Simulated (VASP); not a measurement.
# FeO (R-3m) in VASP: notebook, part 2 of 2

VASP 6.6.1. The steps go on from the part before.

## (3) Single point, HSE06, collinear spin, ferromagnetic start

This run uses another cell than the first one, of 9.46 Å³/atom.

Input file POSCAR:

```
FeO
1.0
    1.4878158575      0.8589908858      2.4681429078
   -1.4878158575      0.8589908858      2.4681429078
    0.0000000000     -1.7179817717      2.4681429078
Fe O
1 1
Direct
    0.0000000000      0.0000000000      0.0000000000
    0.5000000000      0.5000000000      0.5000000000
```

Input file INCAR.step1:

```
SYSTEM = FeO
ALGO     = Normal         ! electronic algorithm
EDIFF    = 1E-5           ! SCF threshold, eV
ENCUT    = 520            ! plane-wave cutoff, eV
GGA      = PE             ! functional
ISIF     = 2              ! what is computed and relaxed
ISMEAR   = -1             ! smearing method
ISPIN    = 2              ! spin polarisation
KPAR     = 4            
LASPH    = .TRUE.         ! aspherical terms in the spheres
LCHARG   = .FALSE.        ! write CHGCAR
LMAXMIX  = 4              ! l up to which the mixer works
LORBIT   = 11             ! projections on sites
LREAL    = .FALSE.        ! projectors in reciprocal space
LWAVE    = .TRUE.         ! write WAVECAR
MAGMOM   = 3 0            ! initial moments
NBANDS   = 18             ! bands
NELM     = 150            ! most SCF steps
PREC     = Accurate       ! precision mode
SIGMA    = 0.05           ! smearing width, eV
```

Input file INCAR.step2:

```
SYSTEM = FeO
ALGO     = Normal         ! electronic algorithm
EDIFF    = 1E-6           ! SCF threshold, eV
ENCUT    = 520            ! plane-wave cutoff, eV
GGA      = PE             ! functional
HFSCREEN = 0.2079         ! screening, 1/A
ISIF     = 2              ! what is computed and relaxed
ISMEAR   = -1             ! smearing method
ISPIN    = 2              ! spin polarisation
ISTART   = 1            
KPAR     = 4            
LASPH    = .TRUE.         ! aspherical terms in the spheres
LCHARG   = .FALSE.        ! write CHGCAR
LHFCALC  = .TRUE.         ! exact exchange
LMAXMIX  = 4              ! l up to which the mixer works
LORBIT   = 11             ! projections on sites
LREAL    = .FALSE.        ! projectors in reciprocal space
LWAVE    = .FALSE.        ! write WAVECAR
MAGMOM   = 3 0            ! initial moments
NBANDS   = 18             ! bands
NELM     = 150            ! most SCF steps
PREC     = Accurate       ! precision mode
PRECFOCK = Normal       
SIGMA    = 0.05           ! smearing width, eV
```

Input file KPOINTS:

```
k-points
0
G
  6 6 6
  0 0 0
```

Potentials or basis: VASP PAW PBE potentials, release 64 (Fe, O).

Started as:

```
> cat potpaw_PBE.64/Fe/POTCAR potpaw_PBE.64/O/POTCAR > POTCAR
> cp INCAR.step1 INCAR
> mpirun -np 4 vasp_std > vasp.out
> cp INCAR.step2 INCAR
> mpirun -np 4 vasp_std > vasp.out
```

OUTCAR:

```text
SYSTEM = FeO
   EDIFF = 1E-6
   ENCUT = 520
   GGA = PE
   HFSCREEN = 0.2079
   ISIF = 2
   ISMEAR = -1
   ISPIN = 2
   ISTART = 1
   LASPH = .TRUE.
   LHFCALC = .TRUE.
   LORBIT = 11
   LREAL = .FALSE.
   NELM = 150
   PREC = Accurate
   PRECFOCK = Normal

 ion  position               nearest neighbor table
   1  0.000  0.000  0.000-   2 2.12   2 2.12   2 2.12   2 2.12   2 2.12   2 2.12
   2  0.500  0.500  0.500-   1 2.12   1 2.12   1 2.12   1 2.12   1 2.12   1 2.12

  LATTYP: Found a trigonal (rhomboedric) cell.
 ALAT       =     3.0071898479
 COS(alpha) =     0.5104391626

  Lattice vectors:

 A1 = (   1.4878158575,   0.8589908858,   2.4681429078)
 A2 = (  -1.4878158575,   0.8589908858,   2.4681429078)
 A3 = (   0.0000000000,  -1.7179817717,   2.4681429078)

Analysis of symmetry for initial positions (statically):
=====================================================================
 Subroutine PRICEL returns:
 Original cell was already a primitive cell.

 Routine SETGRP: Setting up the symmetry group for a
 trigonal (rhombohedral) supercell.

 Subroutine GETGRP returns: Found 12 space group operations
 (whereof 12 operations were pure point group operations)
 out of a pool of 12 trial point group operations.

The static configuration has the point symmetry D_3d.

Analysis of symmetry for dynamics (positions and initial velocities):
=====================================================================
 Subroutine PRICEL returns:
 Original cell was already a primitive cell.

 Routine SETGRP: Setting up the symmetry group for a
 trigonal (rhombohedral) supercell.

 Subroutine GETGRP returns: Found 12 space group operations
 (whereof 12 operations were pure point group operations)
 out of a pool of 12 trial point group operations.

The dynamic configuration has the point symmetry D_3d.

Analysis of structural, dynamic, and magnetic symmetry:
=====================================================================
 Subroutine PRICEL returns:
 Original cell was already a primitive cell.

 Routine SETGRP: Setting up the symmetry group for a
 trigonal (rhombohedral) supercell.

[... 153 lines left out ...]
  ---------------------------------------------------
  ext. energy  EPLUGINS =         0.00000000
  ---------------------------------------------------
  free energy    TOTEN  =       -21.13625207 eV

  energy without entropy =      -21.13140635  energy(sigma->0) =      -21.13382921

 E-fermi :   7.2159     XC(G=0): -10.1877

 val. band max:        7.1166313318   @ k =   0.3333   0.3333   0.3333
 cond. band min:       7.2476528010   @ k =   0.5000   0.3333   0.3333
 fundamental gap:      0.1310214692
 Fermi energy:         7.2158774189

 spin component 1

 k-point     1 :       0.0000    0.0000    0.0000
  band No.  band energies     occupation
      1     -17.0283      1.00000
      2      -0.1059      1.00000
      3       0.3397      1.00000
      4       0.3397      1.00000
      5       0.5180      1.00000
      6       0.5180      1.00000
[... 493 lines left out ...]
     17      38.2971      0.00000
     18      38.6259      0.00000

 [... further k-points ...]

 spin component 2

 k-point     1 :       0.0000    0.0000    0.0000
  band No.  band energies     occupation
      1     -16.4064      1.00000
      2       2.5078      1.00000
      3       2.5561      1.00000
      4       2.5561      1.00000
      5       5.8678      1.00000
      6       5.8678      1.00000
[... 493 lines left out ...]
     17      38.5617      0.00000
     18      39.6477      0.00000

 [... further k-points ...]
[... 5 lines left out ...]
  --------------------------------------------------------------------------------------
  -------------------------------------------------------------------------------------
  Total        0.9448167      0.9448167      0.6134864     -0.0000000     -0.0000000     -0.0000000
  in kB       79.9832109     79.9832109     51.9345338     -0.0000000     -0.0000000     -0.0000000
  external PRESSURE =      70.6336519 kB  Pullay stress =       0.0000000 kB

 VOLUME and BASIS-vectors are now :
 -----------------------------------------------------------------------------
  energy-cutoff  :      520.00
  volume of cell :       18.93
      direct lattice vectors                 reciprocal lattice vectors
     1.487815858  0.858990886  2.468142908     0.336063094  0.194026118  0.135054308
    -1.487815858  0.858990886  2.468142908    -0.336063094  0.194026118  0.135054308
     0.000000000 -1.717981772  2.468142908     0.000000000 -0.388052235  0.135054308

 POSITION                                       TOTAL-FORCE (eV/Angst)
 -----------------------------------------------------------------------------------
      0.00000      0.00000      0.00000        -0.000000     -0.000000      0.000000
      0.00000     -0.00000      3.70221         0.000000      0.000000      0.000000
 -----------------------------------------------------------------------------------
    total drift:                               -0.000000      0.000000     -0.000000

  FREE ENERGIE OF THE ION-ELECTRON SYSTEM (eV)
  ---------------------------------------------------
  free  energy   TOTEN  =       -21.1362520696 eV

  energy  without entropy=      -21.1314063467  energy(sigma->0) =      -21.13382921

 total charge

# of ion       s       p       d       tot
------------------------------------------
    1        0.301   0.408   6.084   6.793
    2        1.555   3.523   0.000   5.078
--------------------------------------------------
tot          1.856   3.932   6.084  11.871

 magnetization (x)

# of ion       s       p       d       tot
------------------------------------------
    1        0.017   0.014   3.676   3.707
    2        0.029   0.227   0.000   0.256
--------------------------------------------------
tot          0.046   0.241   3.676   3.963
```

OUTCAR.step1:

```text
SYSTEM = FeO
   EDIFF = 1E-5
   ENCUT = 520
   GGA = PE
   ISIF = 2
   ISMEAR = -1
   ISPIN = 2
   LASPH = .TRUE.
   LORBIT = 11
   LREAL = .FALSE.
   NELM = 150
   PREC = Accurate

 ion  position               nearest neighbor table
[... 1257 lines left out ...]

# of ion       s       p       d       tot
------------------------------------------
    1        0.304   0.399   6.127   6.830
    2        1.557   3.470   0.000   5.027
--------------------------------------------------
tot          1.860   3.869   6.127  11.857

 magnetization (x)

# of ion       s       p       d       tot
------------------------------------------
    1        0.027   0.022   3.558   3.608
    2        0.032   0.277   0.000   0.309
--------------------------------------------------
tot          0.060   0.299   3.558   3.917
```

It took 42 min on 4 MPI ranks of Intel Xeon Platinum 8259CL at 2.50GHz (Skylake/Cascade Lake), shared host; peak memory 0.25 GiB.

What came out:

| Item | Value |
| --- | --- |
| Free energy | -21.1363 eV |
| Pressure | 7.1 GPa |
| Band gap on the k mesh | zero (filled and empty bands overlap) |
| Net moment | 4.00 μB per cell |
| Site moments | Fe +3.71; O +0.26 μB |
| Valence electrons inside the program's atomic spheres | Fe 6.79; O 5.08 |

Stress tensor (GPa, compression positive):
```
8.00 0.00 0.00
0.00 8.00 0.00
0.00 0.00 5.19
```

Caveat: the k points lie up to 0.43 Å⁻¹ apart, too coarse for converged energies and pressures of a metal; the PAW data sets were made with another functional, which shifts forces and pressure a little; a cell with one magnetic atom can't hold antiferromagnetic order, which such compounds often take.

## (4) Single point, PBE, collinear spin, ferromagnetic start

Input file INCAR:

```
SYSTEM = FeO
  ALGO = Normal
  EDIFF = 1E-6
  ENCUT = 700
  GGA = PE
  GGA_COMPAT = .FALSE.
  ISIF = 2
  ISMEAR = 0
  ISPIN = 2
  LASPH = .TRUE.
  LCHARG = .FALSE.
  LMAXMIX = 4
  LORBIT = 11
  LREAL = .FALSE.
  LWAVE = .FALSE.
  MAGMOM = 3 0
  NBANDS = 22
  NELM = 200
  PREC = Accurate
  SIGMA = 0.028999999999999998
```

Input file KPOINTS:

```
k-points
0
G
  11 11 11
  0 0 0
```

Input file POSCAR:

```
FeO
1.0
    1.5188209023      0.8768916568      2.5195772846
   -1.5188209023      0.8768916568      2.5195772846
    0.0000000000     -1.7537833136      2.5195772846
Fe O
1 1
Direct
    0.0000000000      0.0000000000      0.0000000000
    0.5000000000      0.5000000000      0.5000000000
```

Potentials or basis: VASP PAW PBE potentials, release 64 (Fe_sv, O).

Started as:

```
> cat potpaw_PBE.64/Fe_sv/POTCAR potpaw_PBE.64/O/POTCAR > POTCAR
> mpirun -np 1 vasp_std > vasp.out
```

Run time: 90 s. Hardware: 1 thread of Intel Xeon 6975P-C (Granite Rapids), shared host; peak memory 0.27 GiB.

It converged, with:

```
Free energy                                           : -15.0379 eV
Pressure                                              : -2.4 GPa
Band gap on the k mesh                                : zero (filled and empty bands overlap)
Net moment                                            : 4.00 μB per cell
Site moments                                          : Fe +3.48; O +0.29 μB
Valence electrons inside the program's atomic spheres : Fe 13.61; O 4.99
```

Stress tensor (GPa, compression positive):
```
-2.10  0.00  0.00
 0.00 -2.10  0.00
 0.00  0.00 -2.90
```

Levels at points of the mesh, in eV from the Fermi level:
Spin up:
| k point | band 10 | band 11 | band 12 | band 13 | band 14 | band 15 | band 16 | band 17 |
| --- | --- | --- | --- | --- | --- | --- | --- | --- |
| (0.00, 0.00, 0.00) | -3.83 | -3.83 | -3.68 | -3.68 | -0.02 | 15.21 | 16.63 | 17.04 |
Spin down:
```csv
k point,band 5,band 6,band 7,band 8,band 9,band 10,band 11,band 12,band 13,band 14
"(0.00, 0.00, 0.00)",-20.22,-3.39,-3.28,-3.28,-0.79,-0.71,-0.71,0.22,0.22,0.78
```

Caveat: a cell with one magnetic atom can't hold antiferromagnetic order, which such compounds often take; semilocal functionals often make such compounds metallic where correlation or magnetic order opens a gap, which also shifts bond lengths. With open d or f shells a metallic result of PBE can be an artefact of self-interaction; +U or a hybrid may open a gap.

## (5) Summary

| level | potentials or basis | cell | k mesh | cutoff (eV) | smearing | grid for exact exchange (PRECFOCK) | share of exact exchange | screening parameter | gap on the mesh (eV) | pressure (GPa) | moment (μB) |
| --- | --- | --- | --- | --- | --- | --- | --- | --- | --- | --- | --- |
| PBE | VASP PAW PBE potentials, release 64 (Fe_sv, O) | a = 3.070 Å, angles 59.3°, 2 atoms | 11 × 11 × 11 | 700 | gaussian 0.05 eV | - | - | - | none | -2.4 | 4.00 |
| HSE06 | VASP PAW PBE potentials, release 64 (Fe, O) | a = 3.007 Å, angles 59.3°, 2 atoms | 6 × 6 × 6 | 520 | fermi-dirac 0.05 eV | Normal | 0.25 | 0.2079 1/Å | none | 7.1 | 4.00 |
| PBE | VASP PAW PBE potentials, release 64 (Fe_sv, O) | a = 3.070 Å, angles 59.3°, 2 atoms | 11 × 11 × 11 | 700 | gaussian 0.029 eV | - | - | - | none | -2.4 | 4.00 |

Alike in all rows: task single point; spin collinear, ferromagnetic start.

Caveats: some runs use coarse meshes; a cell with one magnetic atom can't hold antiferromagnetic order, which such compounds often take; semilocal functionals often make such compounds metallic where correlation or magnetic order opens a gap, which also shifts bond lengths (at least some runs); the PAW data sets were made with another functional, which shifts forces and pressure a little (at least some runs).

Total energies depend on the potentials used, so only differences within one code and one set of settings carry meaning.

The gap in the log of VASP goes by the Fermi energy; the results here count the filled bands.